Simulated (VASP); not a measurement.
# CuI (F-43m) in VASP: a series of runs, part 2 of 2

VASP 6.6.1. Earlier steps stand in the parts before.

## 3. Single point, PBE

The input, INCAR:

```
PREC = Accurate
ENCUT = 520
EDIFF = 1E-7
ISMEAR = 0
SIGMA = 0.01
LREAL = F
LASPH = T
NELM = 60
ALGO = Normal
ISIF = 2
LWAVE = F
LCHARG = F
GGA = PE
NBANDS = 16
```

The input, KPOINTS:

```
Automatic mesh
0
Gamma
  6 6 6
```

The input, POSCAR:

```
CuI
1.0
    0.0000000000      3.0120429050      3.0120429050
    3.0120429050      0.0000000000      3.0120429050
    3.0120429050      3.0120429050      0.0000000000
Cu I
1 1
Direct
    0.2500000000      0.2500000000      0.2500000000
    0.0000000000      0.0000000000      0.0000000000
```

Potentials or basis: VASP PAW PBE potentials, release 64 (Cu, I).

Launch:

```sh
$ cat potpaw_PBE.64/Cu/POTCAR potpaw_PBE.64/I/POTCAR > POTCAR
$ mpirun -np 1 vasp_std > vasp.out
```

OUTCAR:

```text
PREC = Accurate
   ENCUT = 520
   EDIFF = 1E-7
   ISMEAR = 0
   LREAL = F
   LASPH = T
   NELM = 60
   ISIF = 2
   GGA = PE

 ion  position               nearest neighbor table
   1  0.250  0.250  0.250-   2 2.61   2 2.61   2 2.61   2 2.61
   2  0.000  0.000  0.000-   1 2.61   1 2.61   1 2.61   1 2.61

  LATTYP: Found a face centered cubic cell.
 ALAT       =     6.0240858100

  Lattice vectors:

 A1 = (   0.0000000000,   3.0120429050,   3.0120429050)
 A2 = (   3.0120429050,   0.0000000000,   3.0120429050)
 A3 = (   3.0120429050,   3.0120429050,   0.0000000000)

Analysis of symmetry for initial positions (statically):
=====================================================================
 Subroutine PRICEL returns:
 Original cell was already a primitive cell.

 Routine SETGRP: Setting up the symmetry group for a
 face centered cubic supercell.

 Subroutine GETGRP returns: Found 24 space group operations
 (whereof 24 operations were pure point group operations)
 out of a pool of 48 trial point group operations.

The static configuration has the point symmetry T_d .

Analysis of symmetry for dynamics (positions and initial velocities):
=====================================================================
 Subroutine PRICEL returns:
 Original cell was already a primitive cell.

 Routine SETGRP: Setting up the symmetry group for a
 face centered cubic supercell.

 Subroutine GETGRP returns: Found 24 space group operations
 (whereof 24 operations were pure point group operations)
 out of a pool of 48 trial point group operations.

The dynamic configuration has the point symmetry T_d .

 Subroutine INISYM returns: Found 24 space group operations
 (whereof 24 operations are pure point group operations),
 and found     1 'primitive' translations

----------------------------------------------------------------------------------------

                                     Primitive cell

  volume of cell :      54.6529

  direct lattice vectors                    reciprocal lattice vectors
     0.000000000  3.012042905  3.012042905    -0.166000291  0.166000291  0.166000291
     3.012042905  0.000000000  3.012042905     0.166000291 -0.166000291  0.166000291
     3.012042905  3.012042905  0.000000000     0.166000291  0.166000291 -0.166000291

  length of vectors
     4.259671927  4.259671927  4.259671927     0.287520939  0.287520939  0.287520939

  position of ions in fractional coordinates (direct lattice)
     0.250000000  0.250000000  0.250000000
     0.000000000  0.000000000  0.000000000

  ion indices of the primitive-cell ions
   primitive index   ion index
                 1           1
                 2           2

----------------------------------------------------------------------------------------

 KPOINTS: Automatic mesh

Automatic generation of k-mesh.
 Grid dimensions read from file:
 generate k-points for:    6    6    6

 Generating k-lattice:

  Cartesian coordinates                     Fractional coordinates (reciprocal lattice)
    -0.027666715  0.027666715  0.027666715     0.166666667  0.000000000  0.000000000
     0.027666715 -0.027666715  0.027666715     0.000000000  0.166666667  0.000000000
     0.027666715  0.027666715 -0.027666715     0.000000000  0.000000000  0.166666667

  Length of vectors
     0.047920156  0.047920156  0.047920156

  Shift w.r.t. Gamma in fractional coordinates (k-lattice)
     0.000000000  0.000000000  0.000000000

 Subroutine IBZKPT returns following result:
 ===========================================

 Found     16 irreducible k-points:

 Following reciprocal coordinates:
            Coordinates               Weight
  0.000000  0.000000  0.000000      1.000000
  0.166667  0.000000  0.000000      8.000000
  0.333333  0.000000  0.000000      8.000000
  0.500000  0.000000  0.000000      4.000000
  0.166667  0.166667  0.000000      6.000000
  0.333333  0.166667  0.000000     24.000000
[... 8 lines left out ...]
 -0.333333  0.333333  0.166667     24.000000
 -0.333333  0.500000  0.166667     12.000000
   k-points           NKPTS =     16   k-points in BZ     NKDIM =     16   number of bands    NBANDS=     16
   number of dos      NEDOS =    301   number of ions     NIONS =      2
   total plane-waves  NPLWV =  32768
   dimension x,y,z NGX =    32 NGY =   32 NGZ =   32
   dimension x,y,z NGXF=    64 NGYF=   64 NGZF=   64
   ions per type =               1   1
   NGX,Y,Z   is equivalent  to a cutoff of  12.49, 12.49, 12.49 a.u.
   NGXF,Y,Z  is equivalent  to a cutoff of  24.98, 24.98, 24.98 a.u.
 SYSTEM =  unknown system
   PREC   = accura    normal or accurate (medium, high low for compatibility)
   ISTART =      0    job   : 0-new  1-cont  2-samecut
   ICHARG =      2    charge: 1-file 2-atom 10-const
   ISPIN  =      1    spin polarized calculation?
   LNONCOLLINEAR =      F non collinear calculations
   LSORBIT =      F    spin-orbit coupling
   LASPH  =      T    aspherical Exc in radial PAW
   ENCUT  =  520.0 eV  38.22 Ry    6.18 a.u.   7.92  7.92  7.92*2*pi/ulx,y,z
   NELM   =     60;   NELMIN=  2; NELMDL= -5     # of ELM steps
   EDIFF  = 0.1E-06   stopping-criterion for ELM
   LREAL  =      F    real-space projection
   EDIFFG = 0.1E-05   stopping-criterion for IOM
   NSW    =      0    number of steps for IOM
   IBRION =     -1    ionic relax: 0-MD 1-quasi-New 2-CG
   NFREE  =      0    steps in history (QN), initial steepest desc. (CG)
   ISIF   =      2    stress and relaxation
   ISYM   =      2    0-nonsym 1-usesym 2-fastsym
   POTIM  = 0.5000    time-step for ionic-motion
   TEBEG  =    0.0;   TEEND  =   0.0 temperature during run
   PSTRESS=    0.0 pullay stress
   NELECT =      18.0000    total number of electrons
   NUPDOWN=      -1.0000    fix difference up-down
   EMIN   =  10.00;   EMAX   =-10.00  energy-range for DOS
   EFERMI =   0.00;   METHOD = LEGACY
   ISMEAR =     0;   SIGMA  =   0.01  broadening in eV -4-tet -1-fermi 0-gaus
   EFERMI_NEDOS =   21; number of points for ismear=-14 and -15
   IALGO  =     38    algorithm
   IMIX   =      4    mixing-type and parameters
     AMIX     =   0.40;   BMIX     =  1.00
     AMIX_MAG =   1.60;   BMIX_MAG =  1.00
  volume/ion in A,a.u.               =      27.33       184.41
  Fermi-wavevector in a.u.,A,eV,Ry     =   1.130562  2.136453 17.390575  1.278171
  Thomas-Fermi vector in A             =   2.267259
   LORBIT       =      0    0 simple, 1 ext, 2 COOP (PROOUT), +10 PAW based schemes
   GGA     = PE    functional components
   LHFCALC =     F    Hartree Fock is set to
   AEXX    =    0.0000 exact exchange contribution
   IVDW    =     0    specifies the selected vdW correction
   LEPSILON=     F    determine dielectric tensor
   LRPA    =     F    only Hartree local field effects (RPA)
 non-spin polarized calculation
 Gauss-broadening in eV      SIGMA  =   0.01
  energy-cutoff  :      520.00
  volume of cell :       54.65
 maximum number of plane-waves:      1488
   NGX = 15   NGY = 15   NGZ = 15

 number of electron      18.0000016 magnetization

 Free energy of the ion-electron system (eV)
  ---------------------------------------------------
  ext. energy  EPLUGINS =         0.00000000
  ---------------------------------------------------
  free energy    TOTEN  =        -5.55440431 eV

  energy without entropy =       -5.55440431  energy(sigma->0) =       -5.55440431

 E-fermi :   4.6917     XC(G=0):  -9.0260

 val. band max:        4.6423157167   @ k =   0.0000   0.0000   0.0000
 cond. band min:       5.8372212155   @ k =   0.0000   0.0000   0.0000
 fundamental gap:      1.1949054988
 Fermi energy:         4.6916973103

 k-point     1 :       0.0000    0.0000    0.0000
  band No.  band energies     occupation
      1      -9.4696      2.00000
      2       0.9161      2.00000
      3       0.9161      2.00000
      4       0.9161      2.00000
      5       2.7106      2.00000
      6       2.7106      2.00000
[... 8 lines left out ...]
     15      14.2539      0.00000
     16      14.2539      0.00000
[... 267 lines left out ...]
 k-point    16 :      -0.3333    0.5000    0.1667
  band No.  band energies     occupation
      1      -8.6891      2.00000
      2      -0.7469      2.00000
      3       0.2752      2.00000
      4       0.7466      2.00000
      5       2.6639      2.00000
      6       2.6641      2.00000
[... 8 lines left out ...]
     15      16.2353      0.00000
     16      16.7739      0.00000

------------------------ aborting loop because EDIFF is reached ----------------------------------------

  FORCE on cell =-STRESS in cart. coord.  units (eV):
  Direction    XX          YY          ZZ          XY          YZ          ZX
  --------------------------------------------------------------------------------------
  -------------------------------------------------------------------------------------
  Total        0.4052306      0.4052306      0.4052306      0.0000000     -0.0000000      0.0000000
  in kB       11.8795321     11.8795321     11.8795321      0.0000000     -0.0000000      0.0000000
  external PRESSURE =      11.8795321 kB  Pullay stress =       0.0000000 kB

 VOLUME and BASIS-vectors are now :
 -----------------------------------------------------------------------------
  energy-cutoff  :      520.00
  volume of cell :       54.65
      direct lattice vectors                 reciprocal lattice vectors
     0.000000000  3.012042905  3.012042905    -0.166000291  0.166000291  0.166000291
     3.012042905  0.000000000  3.012042905     0.166000291 -0.166000291  0.166000291
     3.012042905  3.012042905  0.000000000     0.166000291  0.166000291 -0.166000291

 POSITION                                       TOTAL-FORCE (eV/Angst)
 -----------------------------------------------------------------------------------
      1.50602      1.50602      1.50602        -0.000000      0.000000     -0.000000
      0.00000      0.00000      0.00000         0.000000     -0.000000      0.000000
 -----------------------------------------------------------------------------------
    total drift:                                0.000001      0.000001      0.000001

  FREE ENERGIE OF THE ION-ELECTRON SYSTEM (eV)
  ---------------------------------------------------
  free  energy   TOTEN  =        -5.5544043147 eV

  energy  without entropy=       -5.5544043147  energy(sigma->0) =       -5.55440431
```

Wall time 18 s (1 thread of Intel Xeon Platinum 8259CL at 2.50GHz (Skylake/Cascade Lake), shared host); peak memory 0.17 GiB.

What came out:

```yaml
Free_energy: -5.5544 eV
Pressure: 1.2 GPa
Band_gap_on_the_k_mesh: 1.19 eV
```

Caveat: spin-orbit coupling is left out, which moves the levels of the heavy elements. Expect the measured gap to be larger: semilocal functionals such as PBE lack the derivative discontinuity.

## 4. Single point, PBE

The input, INCAR:

```
SYSTEM = CuI
ALGO = Normal
EDIFF = 1E-6
ENCUT = 520
GGA = PE
ISIF = 2
ISMEAR = 0
LASPH = .TRUE.
LCHARG = .FALSE.
LREAL = .FALSE.
LWAVE = .FALSE.
NBANDS = 16
NELM = 80
PREC = Accurate
SIGMA = 0.01
```

The input, KPOINTS:

```
k-points
0
G
  6 6 6
  0 0 0
```

POSCAR is that of step 3.

Potentials or basis: VASP PAW PBE potentials, release 64 (Cu, I).

Launch:

```sh
$ cat potpaw_PBE.64/Cu/POTCAR potpaw_PBE.64/I/POTCAR > POTCAR
$ mpirun -np 1 vasp_std > vasp.out
```

OUTCAR:

```text
SYSTEM = CuI
   EDIFF = 1E-6
   ENCUT = 520
   GGA = PE
   ISIF = 2
   ISMEAR = 0
   LASPH = .TRUE.
   LREAL = .FALSE.
   NELM = 80
   PREC = Accurate

 ion  position               nearest neighbor table
   1  0.250  0.250  0.250-   2 2.61   2 2.61   2 2.61   2 2.61
   2  0.000  0.000  0.000-   1 2.61   1 2.61   1 2.61   1 2.61

  LATTYP: Found a face centered cubic cell.
 ALAT       =     6.0240858100

  Lattice vectors:

 A1 = (   0.0000000000,   3.0120429050,   3.0120429050)
 A2 = (   3.0120429050,   0.0000000000,   3.0120429050)
 A3 = (   3.0120429050,   3.0120429050,   0.0000000000)

Analysis of symmetry for initial positions (statically):
=====================================================================
 Subroutine PRICEL returns:
 Original cell was already a primitive cell.

 Routine SETGRP: Setting up the symmetry group for a
 face centered cubic supercell.

 Subroutine GETGRP returns: Found 24 space group operations
 (whereof 24 operations were pure point group operations)
 out of a pool of 48 trial point group operations.

The static configuration has the point symmetry T_d .

Analysis of symmetry for dynamics (positions and initial velocities):
[... 151 lines left out ...]

 val. band max:        4.6423819274   @ k =   0.0000   0.0000   0.0000
 cond. band min:       5.8371661446   @ k =   0.0000   0.0000   0.0000
 fundamental gap:      1.1947842172
 Fermi energy:         4.6915486513

 k-point     1 :       0.0000    0.0000    0.0000
  band No.  band energies     occupation
      1      -9.4698      2.00000
      2       0.9160      2.00000
      3       0.9160      2.00000
      4       0.9160      2.00000
      5       2.7108      2.00000
      6       2.7108      2.00000
[... 281 lines left out ...]
      3       0.2751      2.00000
      4       0.7465      2.00000
      5       2.6641      2.00000
      6       2.6643      2.00000
[... 8 lines left out ...]
     15      16.2352      0.00000
     16      16.7741      0.00000

------------------------ aborting loop because EDIFF is reached ----------------------------------------

  FORCE on cell =-STRESS in cart. coord.  units (eV):
  Direction    XX          YY          ZZ          XY          YZ          ZX
  --------------------------------------------------------------------------------------
  -------------------------------------------------------------------------------------
  Total        0.3948553      0.3948553      0.3948553      0.0000000      0.0000000      0.0000000
  in kB       11.5753766     11.5753766     11.5753766      0.0000000      0.0000000      0.0000000
  external PRESSURE =      11.5753766 kB  Pullay stress =       0.0000000 kB

 VOLUME and BASIS-vectors are now :
 -----------------------------------------------------------------------------
  energy-cutoff  :      520.00
  volume of cell :       54.65
      direct lattice vectors                 reciprocal lattice vectors
     0.000000000  3.012042905  3.012042905    -0.166000291  0.166000291  0.166000291
     3.012042905  0.000000000  3.012042905     0.166000291 -0.166000291  0.166000291
     3.012042905  3.012042905  0.000000000     0.166000291  0.166000291 -0.166000291

 POSITION                                       TOTAL-FORCE (eV/Angst)
 -----------------------------------------------------------------------------------
      1.50602      1.50602      1.50602         0.000000      0.000000      0.000000
      0.00000      0.00000      0.00000        -0.000000     -0.000000     -0.000000
 -----------------------------------------------------------------------------------
    total drift:                                0.000001      0.000001      0.000001

  FREE ENERGIE OF THE ION-ELECTRON SYSTEM (eV)
  ---------------------------------------------------
  free  energy   TOTEN  =        -5.5544043392 eV

  energy  without entropy=       -5.5544043392  energy(sigma->0) =       -5.55440434
```

stdout:

```text
POSCAR found type information on POSCAR CuI
 POSCAR found :  2 types and       2 ions
 scaLAPACK will be used
 LDA part: xc-table for (Slater+PW92), standard interpolation
 POSCAR, INCAR and KPOINTS ok, starting setup
 FFT: planning ... GRIDC
 FFT: planning ... GRID_SOFT
 FFT: planning ... GRID
 WAVECAR not read
 entering main loop
```

Run time: 17 s. Hardware: 1 thread of Intel Xeon Platinum 8259CL at 2.50GHz (Skylake/Cascade Lake), shared host; peak memory 0.18 GiB.

What came out:

```yaml
Free_energy: -5.5544 eV
Pressure: 1.2 GPa
Band_gap_on_the_k_mesh: 1.19 eV
```

Caveat: spin-orbit coupling is left out, which moves the levels of the heavy elements. As with any semilocal functional, this PBE gap is likely too small.
